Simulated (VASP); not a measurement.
Input of a VASP 6.6.1 run:

INCAR

```
SYSTEM = Ti
PREC = Accurate
ENCUT = 520
EDIFF = 1E-6
ISMEAR = 0
SIGMA = 0.1
LREAL = .FALSE.
LASPH = .TRUE.
NELM = 60
ALGO = Normal
ISIF = 2
LWAVE = .FALSE.
LCHARG = .FALSE.
LDIPOL = .TRUE.
IDIPOL = 3
DIPOL = 0.5 0.5 0.491
GGA = PE
IBRION = 2
NSW = 80
EDIFFG = -0.02
KPAR = 4
```

KPOINTS

```
Automatic mesh
0
G
  9 9 1
  0 0 0
```

POSCAR

```
Ti
1.0
    4.5795363026      0.0000000000      0.0000000000
   -2.2897681513      3.9659947756      0.0000000000
    0.0000000000      0.0000000000     24.9126042603
Ti
12
Direct
    0.3333333333      0.6666666667      0.3010524280
    0.6666666667      0.3333333333      0.3010524280
    0.0000000000      0.0000000000      0.3578945914
    0.3333333333      0.6666666667      0.4147367549
    0.6666666667      0.3333333333      0.4147367549
    0.0000000000      0.0000000000      0.4715789183
    0.3333333333      0.6666666667      0.5284210817
    0.6666666667      0.3333333333      0.5284210817
    0.0000000000      0.0000000000      0.5852632451
    0.3333333333      0.6666666667      0.6421054086
    0.6666666667      0.3333333333      0.6421054086
    0.0000000000      0.0000000000      0.6989475720
```

Potentials or basis: VASP PAW PBE potentials, release 64 (Ti_sv).

Run with:

```bash
$ cat potpaw_PBE.64/Ti_sv/POTCAR > POTCAR
$ mpirun -np 4 vasp_std > vasp.out
```

**Question.** Estimate the band gap on the k mesh.

**Answer.** Zero (bands 72 and 73 overlap by 0.29 eV).

**Question.** What does it give for the energy gained by relaxing?

**Answer.** 20.9 meV/atom.

The path:
```csv
step,energy change (eV),largest force (eV/Å),pressure (GPa)
1,0.0000,1.1522,-1.89
2,-0.1511,0.6374,-1.69
3,-0.2203,0.2103,-1.36
4,-0.2298,0.1332,-1.31
5,-0.2360,0.1938,-1.21
6,-0.2422,0.1429,-1.12
7,-0.2486,0.1215,-0.88
8,-0.2503,0.0153,-0.81
```

The PBE relaxation behind this (12 atoms in its input) took 29 min on 4 MPI ranks of Intel Xeon Platinum 8488C (Sapphire Rapids). The host was shared, so the time is rough.
